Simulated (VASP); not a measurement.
# TiTeAs3 (P-6m2) in VASP: a series of runs

TiTeAs3 is run at these levels: PBE; tasks: single point, relaxation of cell and atoms.

Program: VASP 6.6.1. These are calculated values, not measurements. Logs are shortened: lines on timing, memory, paths and dates and some standing lists are left out, and cuts for length are marked.

### Step 1. The cell of the first run

Symmetry: P-6m2, No. 187, hexagonal system. Conventional cell: a = 4.607 Å, b = 4.607 Å, c = 6.052 Å, α = 90.00°, β = 90.00°, γ = 120.00°. Ti (site symmetry -6m2) has 9 As at 2.66 to 2.96 Å within 3.5 Å. Te (site symmetry -6m2) has 8 As at 3.03 to 3.18 Å and 6 Ti at 4.03 Å within 4.1 Å. As (site symmetry 3m) has 5 As at 2.58 to 3.48 Å and 3 Ti at 2.96 Å and 3 Te at 3.18 Å within 3.5 Å. As (site symmetry -6m2) has 3 Ti at 2.66 Å and 6 As at 2.96 Å and 2 Te at 3.03 Å within 3.5 Å.

The cell was generated, and may not be a known phase.

### Step 2. Single point, PBE

File INCAR:

```
SYSTEM = TiTeAs3
ALGO = Normal ; EDIFF = 1E-6
ENCUT = 520 ; GGA = PE
ISIF = 2 ; ISMEAR = 0
LASPH = .True. ; LCHARG = .False.
LREAL = .False. ; LWAVE = .False.
NBANDS = 24 ; NELM = 80
PREC = Accurate ; SIGMA = 0.1
```

File KPOINTS:

```
k-points
0
Gamma
  12 12 6
  0 0 0
```

File POSCAR:

```
TiTeAs3
1.0
    4.6066549090      0.0000000000      0.0000000000
   -2.3033274545      3.9894801776      0.0000000000
    0.0000000000      0.0000000000      6.0523742733
Ti Te As
1 1 3
Direct
    0.3333333333      0.6666666667      0.5000000000
    0.6666666667      0.3333333333      0.0000000000
    0.0000000000      0.0000000000      0.7128993982
    0.0000000000      0.0000000000      0.2871006018
    0.6666666667      0.3333333333      0.5000000000
```

Potentials or basis: VASP PAW PBE potentials, release 64 (Ti_sv, Te, As).

Started as:

```
> cat potpaw_PBE.64/Ti_sv/POTCAR potpaw_PBE.64/Te/POTCAR potpaw_PBE.64/As/POTCAR > POTCAR
> mpirun -np 1 vasp_std > vasp.out
```

OUTCAR:

```text
SYSTEM = TiTeAs3
   EDIFF = 1E-6
   ENCUT = 520
   GGA = PE
   ISIF = 2
   ISMEAR = 0
   LASPH = .True.
   LREAL = .False.
   NELM = 80
   PREC = Accurate

 ion  position               nearest neighbor table
   1  0.333  0.667  0.500-   5 2.66   5 2.66   5 2.66
   2  0.667  0.333  0.000-   5 3.03   5 3.03   3 3.18   4 3.18   3 3.18   4 3.18   3 3.18   4 3.18

   3  0.000  0.000  0.713-   4 2.58   2 3.18   2 3.18   2 3.18
   4  0.000  0.000  0.287-   3 2.58   2 3.18   2 3.18   2 3.18
   5  0.667  0.333  0.500-   1 2.66   1 2.66   1 2.66   2 3.03   2 3.03

  LATTYP: Found a hexagonal cell.
 ALAT       =     4.6066549090
 C/A-ratio  =     1.3138327904

  Lattice vectors:

 A1 = (   4.6066549090,   0.0000000000,   0.0000000000)
 A2 = (  -2.3033274545,   3.9894801776,   0.0000000000)
 A3 = (   0.0000000000,   0.0000000000,   6.0523742733)

Analysis of symmetry for initial positions (statically):
=====================================================================
 Subroutine PRICEL returns:
 Original cell was already a primitive cell.

 Routine SETGRP: Setting up the symmetry group for a
 hexagonal supercell.

 Subroutine GETGRP returns: Found 12 space group operations
 (whereof 12 operations were pure point group operations)
 out of a pool of 24 trial point group operations.

The static configuration has the point symmetry D_3h.

Analysis of symmetry for dynamics (positions and initial velocities):
=====================================================================
 Subroutine PRICEL returns:
 Original cell was already a primitive cell.

 Routine SETGRP: Setting up the symmetry group for a
 hexagonal supercell.

 Subroutine GETGRP returns: Found 12 space group operations
 (whereof 12 operations were pure point group operations)
 out of a pool of 24 trial point group operations.

The dynamic configuration has the point symmetry D_3h.

 Subroutine INISYM returns: Found 12 space group operations
 (whereof 12 operations are pure point group operations),
 and found     1 'primitive' translations

----------------------------------------------------------------------------------------

                                     Primitive cell

  volume of cell :     111.2315

  direct lattice vectors                    reciprocal lattice vectors
     4.606654909  0.000000000  0.000000000     0.217077254  0.125329611  0.000000000
    -2.303327455  3.989480178  0.000000000     0.000000000  0.250659223  0.000000000
     0.000000000  0.000000000  6.052374273     0.000000000  0.000000000  0.165224415

  length of vectors
[... 92 lines left out ...]
   IBRION =     -1    ionic relax: 0-MD 1-quasi-New 2-CG
   NFREE  =      0    steps in history (QN), initial steepest desc. (CG)
   ISIF   =      2    stress and relaxation
   ISYM   =      2    0-nonsym 1-usesym 2-fastsym
   POTIM  = 0.5000    time-step for ionic-motion
   TEBEG  =    0.0;   TEEND  =   0.0 temperature during run
   PSTRESS=    0.0 pullay stress
   NELECT =      33.0000    total number of electrons
   NUPDOWN=      -1.0000    fix difference up-down
   EMIN   =  10.00;   EMAX   =-10.00  energy-range for DOS
   EFERMI =   0.00;   METHOD = LEGACY
   ISMEAR =     0;   SIGMA  =   0.10  broadening in eV -4-tet -1-fermi 0-gaus
   EFERMI_NEDOS =   21; number of points for ismear=-14 and -15
   IALGO  =     38    algorithm
   IMIX   =      4    mixing-type and parameters
     AMIX     =   0.40;   BMIX     =  1.00
     AMIX_MAG =   1.60;   BMIX_MAG =  1.00
  volume/ion in A,a.u.               =      22.25       150.13
  Fermi-wavevector in a.u.,A,eV,Ry     =   1.091868  2.063332 16.220542  1.192176
  Thomas-Fermi vector in A             =   2.228122
   LORBIT       =      0    0 simple, 1 ext, 2 COOP (PROOUT), +10 PAW based schemes
   GGA     = PE    functional components
   LHFCALC =     F    Hartree Fock is set to
   AEXX    =    0.0000 exact exchange contribution
   IVDW    =     0    specifies the selected vdW correction
   LEPSILON=     F    determine dielectric tensor
   LRPA    =     F    only Hartree local field effects (RPA)
 non-spin polarized calculation
 Gauss-broadening in eV      SIGMA  =   0.10
  energy-cutoff  :      520.00
  volume of cell :      111.23
 maximum number of plane-waves:      3028
 NGX is ok and might be reduce to    36

 number of electron      32.9999994 magnetization

 Free energy of the ion-electron system (eV)
  ---------------------------------------------------
  ext. energy  EPLUGINS =         0.00000000
  ---------------------------------------------------
  free energy    TOTEN  =       -23.92710317 eV

  energy without entropy =      -23.90732187  energy(sigma->0) =      -23.91721252

 E-fermi :   6.2408     XC(G=0): -10.1699

 val. band max:        6.2377926084   @ k =   0.4167   0.1667   0.1667
 cond. band min:       6.2449292012   @ k =   0.4167   0.0833   0.3333
 fundamental gap:      0.0071365928
 Fermi energy:         6.2407989668

 k-point     1 :       0.0000    0.0000    0.0000
  band No.  band energies     occupation
      1     -50.9206      2.00000
      2     -27.4367      2.00000
      3     -27.0561      2.00000
      4     -27.0561      2.00000
      5      -7.8211      2.00000
      6      -4.4028      2.00000
[... 637 lines left out ...]
     23       9.1693      0.00000
     24      10.0837      0.00000

 [... further k-points ...]

------------------------ aborting loop because EDIFF is reached ----------------------------------------

  FORCE on cell =-STRESS in cart. coord.  units (eV):
  Direction    XX          YY          ZZ          XY          YZ          ZX
  --------------------------------------------------------------------------------------
  -------------------------------------------------------------------------------------
  Total        0.0714652      0.0714652      0.0768026      0.0000000      0.0000000      0.0000000
  in kB        1.0293839      1.0293839      1.1062641      0.0000000      0.0000000      0.0000000
  external PRESSURE =       1.0550106 kB  Pullay stress =       0.0000000 kB

 VOLUME and BASIS-vectors are now :
 -----------------------------------------------------------------------------
  energy-cutoff  :      520.00
  volume of cell :      111.23
      direct lattice vectors                 reciprocal lattice vectors
     4.606654909  0.000000000  0.000000000     0.217077254  0.125329611  0.000000000
    -2.303327455  3.989480178  0.000000000     0.000000000  0.250659223  0.000000000
     0.000000000  0.000000000  6.052374273     0.000000000  0.000000000  0.165224415

 POSITION                                       TOTAL-FORCE (eV/Angst)
 -----------------------------------------------------------------------------------
     -0.00000      2.65965      3.02619        -0.000000      0.000000      0.000000
      2.30333      1.32983      0.00000         0.000000      0.000000      0.000000
      0.00000      0.00000      4.31473         0.000000     -0.000000      0.031545
      0.00000      0.00000      1.73764         0.000000      0.000000     -0.031545
      2.30333      1.32983      3.02619        -0.000000     -0.000000      0.000000
 -----------------------------------------------------------------------------------
    total drift:                                0.000001     -0.000000     -0.000000

  FREE ENERGIE OF THE ION-ELECTRON SYSTEM (eV)
  ---------------------------------------------------
  free  energy   TOTEN  =       -23.9271031668 eV

  energy  without entropy=      -23.9073218736  energy(sigma->0) =      -23.91721252
```

OSZICAR:

```text
N       E                     dE             d eps       ncg     rms          rms(c)
DAV:   1     0.251824092728E+03    0.25182E+03   -0.14276E+04  3648   0.126E+03
DAV:   2     0.198925660786E+01   -0.24983E+03   -0.23951E+03  3952   0.319E+02
DAV:   3    -0.244629491259E+02   -0.26452E+02   -0.25350E+02  6080   0.894E+01
DAV:   4    -0.263643126958E+02   -0.19014E+01   -0.18893E+01  5264   0.204E+01
DAV:   5    -0.264638079963E+02   -0.99495E-01   -0.99478E-01  5240   0.376E+00    0.125E+01
DAV:   6    -0.268320082540E+02   -0.36820E+00   -0.28485E+01  5048   0.324E+01    0.175E+01
DAV:   7    -0.244144851798E+02    0.24175E+01   -0.24064E+01  4968   0.340E+01    0.604E+00
DAV:   8    -0.240335565441E+02    0.38093E+00   -0.13227E+00  4344   0.671E+00    0.433E+00
DAV:   9    -0.239268224153E+02    0.10673E+00   -0.40342E-01  5568   0.407E+00    0.150E+00
DAV:  10    -0.239280119462E+02   -0.11895E-02   -0.29840E-02  4960   0.102E+00    0.477E-01
DAV:  11    -0.239272975381E+02    0.71441E-03   -0.99677E-03  4936   0.725E-01    0.204E-01
DAV:  12    -0.239271048876E+02    0.19265E-03   -0.12276E-03  4632   0.271E-01    0.306E-02
DAV:  13    -0.239271011141E+02    0.37735E-05   -0.69883E-05  4632   0.541E-02    0.194E-02
DAV:  14    -0.239271028419E+02   -0.17278E-05   -0.15622E-05  4968   0.249E-02    0.630E-03
DAV:  15    -0.239271031668E+02   -0.32499E-06   -0.11294E-06  2976   0.681E-03
   1 F= -.23927103E+02 E0= -.23917213E+02  d E =-.197813E-01
```

stdout:

```text
POSCAR found type information on POSCAR TiTeAs
 POSCAR found :  3 types and       5 ions
 scaLAPACK will be used
 LDA part: xc-table for (Slater+PW92), standard interpolation
 POSCAR, INCAR and KPOINTS ok, starting setup
 FFT: planning ... GRIDC
 FFT: planning ... GRID_SOFT
 FFT: planning ... GRID
 WAVECAR not read
 entering main loop
```

It took 1.7 min on 1 thread of Intel Xeon 6975P-C (Granite Rapids), shared host; peak memory 0.38 GiB.

What came out:

| Property | Result |
| --- | --- |
| Free energy | -23.9271 eV |
| Pressure | 0.1 GPa |
| Largest force | 0.032 eV/Å |
| Band gap on the k mesh | zero (an odd number of electrons rules out a gap without spin polarisation) |

Forces on the atoms (eV/Å):
```
Ti   0.000  0.000  0.000
Te   0.000  0.000  0.000
As   0.000  0.000  0.032
As   0.000  0.000 -0.032
As   0.000  0.000  0.000
```

Caveat: spin-orbit coupling is left out, which moves the levels of the heavy elements; an odd number of electrons without spin polarisation forces a metal; a magnetic or distorted state may lie lower.

### Step 3. Relaxation of cell and atoms, PBE

This run uses another cell than the first one, of 22.13 Å³/atom.

File INCAR:

```
SYSTEM = TiTeAs3
PREC     = Accurate       ! precision mode
ENCUT    = 600            ! plane-wave cutoff, eV
EDIFF    = 1E-6           ! SCF threshold, eV
ISMEAR   = 0              ! smearing method
SIGMA    = 0.1            ! smearing width, eV
LREAL    = .False.        ! projectors in reciprocal space
LASPH    = .True.         ! aspherical terms in the spheres
NELM     = 60             ! most SCF steps
ALGO     = Normal         ! electronic algorithm
ISIF     = 3              ! what is computed and relaxed
LWAVE    = .False.        ! write WAVECAR
LCHARG   = .False.        ! write CHGCAR
GGA      = PE             ! functional
IBRION   = 2              ! ionic algorithm
NSW      = 100            ! ionic steps
EDIFFG   = -0.01          ! ionic threshold
```

File KPOINTS:

```
Automatic mesh
0
Gamma
  12 12 6
  0 0 0
```

File POSCAR:

```
TiTeAs3
1.0
    4.6347561463      0.0000000000      0.0000000000
   -2.3173780732      4.0138165630      0.0000000000
    0.0000000000      0.0000000000      5.9473756719
Ti Te As
1 1 3
Direct
    0.3333333333      0.6666666667      0.5000000000
    0.6666666667      0.3333333333      0.0000000000
    0.0000000000      0.0000000000      0.7171573927
    0.0000000000      0.0000000000      0.2828426073
    0.6666666667      0.3333333333      0.5000000000
```

Potentials or basis: VASP PAW PBE potentials, release 64 (Ti_sv, Te, As).

Started as:

```
> cat potpaw_PBE.64/Ti_sv/POTCAR potpaw_PBE.64/Te/POTCAR potpaw_PBE.64/As/POTCAR > POTCAR
> mpirun -np 1 vasp_std > vasp.out
```

OUTCAR:

```text
SYSTEM = TiTeAs3
   PREC = Accurate
   ENCUT = 600
   EDIFF = 1E-6
   ISMEAR = 0
   LREAL = .False.
   LASPH = .True.
   NELM = 60
   ISIF = 3
   GGA = PE
   IBRION = 2
   NSW = 100
   EDIFFG = -0.01

 ion  position               nearest neighbor table
   1  0.333  0.667  0.500-   5 2.68   5 2.68   5 2.68
   2  0.667  0.333  0.000-   5 2.97   5 2.97   3 3.16   4 3.16   3 3.16   4 3.16   3 3.16   4 3.16

   3  0.000  0.000  0.717-   4 2.58   2 3.16   2 3.16   2 3.16
   4  0.000  0.000  0.283-   3 2.58   2 3.16   2 3.16   2 3.16
   5  0.667  0.333  0.500-   1 2.68   1 2.68   1 2.68   2 2.97   2 2.97

  LATTYP: Found a hexagonal cell.
 ALAT       =     4.6347561463
 C/A-ratio  =     1.2832122088

  Lattice vectors:

 A1 = (   4.6347561463,   0.0000000000,   0.0000000000)
 A2 = (  -2.3173780732,   4.0138165630,   0.0000000000)
 A3 = (   0.0000000000,   0.0000000000,   5.9473756719)

Analysis of symmetry for initial positions (statically):
=====================================================================
 Subroutine PRICEL returns:
 Original cell was already a primitive cell.

 Routine SETGRP: Setting up the symmetry group for a
 hexagonal supercell.

 Subroutine GETGRP returns: Found 12 space group operations
 (whereof 12 operations were pure point group operations)
 out of a pool of 24 trial point group operations.

The static configuration has the point symmetry D_3h.

Analysis of symmetry for dynamics (positions and initial velocities):
=====================================================================
 Subroutine PRICEL returns:
 Original cell was already a primitive cell.

 Routine SETGRP: Setting up the symmetry group for a
 hexagonal supercell.

 Subroutine GETGRP returns: Found 12 space group operations
 (whereof 12 operations were pure point group operations)
 out of a pool of 24 trial point group operations.

The dynamic configuration has the point symmetry D_3h.
[... 131 lines left out ...]
   LHFCALC =     F    Hartree Fock is set to
   AEXX    =    0.0000 exact exchange contribution
   IVDW    =     0    specifies the selected vdW correction
   LEPSILON=     F    determine dielectric tensor
   LRPA    =     F    only Hartree local field effects (RPA)
 conjugate gradient relaxation of ions
 non-spin polarized calculation
 Gauss-broadening in eV      SIGMA  =   0.10
  energy-cutoff  :      600.00
  volume of cell :      110.64
 maximum number of plane-waves:      3756
 NGX is ok and might be reduce to    40

--------------------------------------- Ionic step        1  -------------------------------------------

 number of electron      32.9999998 magnetization

 Free energy of the ion-electron system (eV)
  ---------------------------------------------------
  ext. energy  EPLUGINS =         0.00000000
  ---------------------------------------------------
  free energy    TOTEN  =       -23.91855462 eV

  energy without entropy =      -23.90029955  energy(sigma->0) =      -23.90942709

------------------------ aborting loop because EDIFF is reached ----------------------------------------

  FORCE on cell =-STRESS in cart. coord.  units (eV):
  Direction    XX          YY          ZZ          XY          YZ          ZX
  --------------------------------------------------------------------------------------
  -------------------------------------------------------------------------------------
  Total       -0.3991937     -0.3991937      0.6809558      0.0000000      0.0000000      0.0000000
  in kB       -5.7807544     -5.7807544      9.8609716      0.0000000      0.0000000      0.0000000
  external PRESSURE =      -0.5668458 kB  Pullay stress =       0.0000000 kB
[... 260 lines left out ...]
--------------------------------------- Ionic step        8  -------------------------------------------

 number of electron      33.0000001 magnetization

 Free energy of the ion-electron system (eV)
  ---------------------------------------------------
  ext. energy  EPLUGINS =         0.00000000
  ---------------------------------------------------
  free energy    TOTEN  =       -23.92735627 eV

  energy without entropy =      -23.90755373  energy(sigma->0) =      -23.91745500

 E-fermi :   6.2485     XC(G=0): -10.1739

 val. band max:        6.2467188052   @ k =   0.4167   0.1667   0.1667
 cond. band min:       6.2585871193   @ k =   0.3333   0.0000   0.0000
 fundamental gap:      0.0118683142
 Fermi energy:         6.2485401409

 k-point     1 :       0.0000    0.0000    0.0000
  band No.  band energies     occupation
      1     -50.9154      2.00000
      2     -27.4306      2.00000
      3     -27.0515      2.00000
      4     -27.0515      2.00000
      5      -7.8060      2.00000
      6      -4.3893      2.00000
[... 541 lines left out ...]
     19       7.2134      0.00000
     20       7.6191      0.00000

 [... further k-points ...]

------------------------ aborting loop because EDIFF is reached ----------------------------------------

  FORCE on cell =-STRESS in cart. coord.  units (eV):
  Direction    XX          YY          ZZ          XY          YZ          ZX
  --------------------------------------------------------------------------------------
  -------------------------------------------------------------------------------------
  Total        0.0001568      0.0001568     -0.0121754     -0.0000000      0.0000000      0.0000000
  in kB        0.0022593      0.0022593     -0.1754490     -0.0000000      0.0000000      0.0000000
  external PRESSURE =      -0.0569768 kB  Pullay stress =       0.0000000 kB
[... 20 lines left out ...]
  FREE ENERGIE OF THE ION-ELECTRON SYSTEM (eV)
  ---------------------------------------------------
  free  energy   TOTEN  =       -23.9273562740 eV

  energy  without entropy=      -23.9075537309  energy(sigma->0) =      -23.91745500

 reached required accuracy - stopping structural energy minimisation
```

Wall time 8.9 min (1 thread of Intel Xeon 6975P-C (Granite Rapids), shared host); peak memory 0.46 GiB.

Results:

```yaml
Free_energy: -23.9274 eV
Relaxed_volume: 22.24 Å³/atom
Relaxed_cell: a = 4.607 Å, b = 4.607 Å, c = 6.048 Å, α = 90.00°, β = 90.00°, γ = 120.00°
Space_group_after_relaxing_to_0.1_Å: P-6m2 (No. 187)
Energy_gained_by_relaxing: 1.8 meV/atom
Ionic_steps: 8
Pressure_after_relaxing: 0.0 GPa
Largest_force_after_relaxing: 0.008 eV/Å
Band_gap_on_the_k_mesh: zero (an odd number of electrons rules out a gap without spin polarisation)
```

Forces in eV/Å, atoms in the order of the input:
```
Ti   0.000  0.000  0.000
Te   0.000  0.000  0.000
As   0.000  0.000 -0.008
As   0.000  0.000  0.008
As   0.000  0.000  0.000
```

Step by step:
| step | energy change (eV) | largest force (eV/Å) | pressure (GPa) | volume (Å³) |
| --- | --- | --- | --- | --- |
| 1 | 0.0000 | 0.0504 | -0.06 | 110.64 |
| 2 | -0.0057 | 0.0494 | 0.10 | 110.51 |
| 3 | -0.0074 | 0.0456 | 0.30 | 110.36 |
| 4 | -0.0074 | 0.0460 | 0.27 | 110.38 |
| 5 | -0.0080 | 0.0663 | -0.11 | 111.06 |
| 6 | -0.0080 | 0.0643 | -0.09 | 110.99 |
| 7 | -0.0085 | 0.0398 | -0.05 | 111.08 |
| 8 | -0.0088 | 0.0082 | -0.01 | 111.18 |

Final structure:
```
Ti Te As
1.0
     4.60722    0.00000    0.00000
    -2.30361    3.98997    0.00000
     0.00000    0.00000    6.04829
Ti Te As
1 1 3
Cartesian
  0.0000 2.6600 3.0241
  2.3036 1.3300 0.0000
  2.3036 3.9900 4.3186
  0.0000 0.0000 1.7297
  2.3036 1.3300 3.0241
```

Caveat: spin-orbit coupling is left out, which moves the levels of the heavy elements; an odd number of electrons without spin polarisation forces a metal; a magnetic or distorted state may lie lower.

[end of part 1 of 2]

The gap in the log of VASP goes by the Fermi energy; the results here count the filled bands.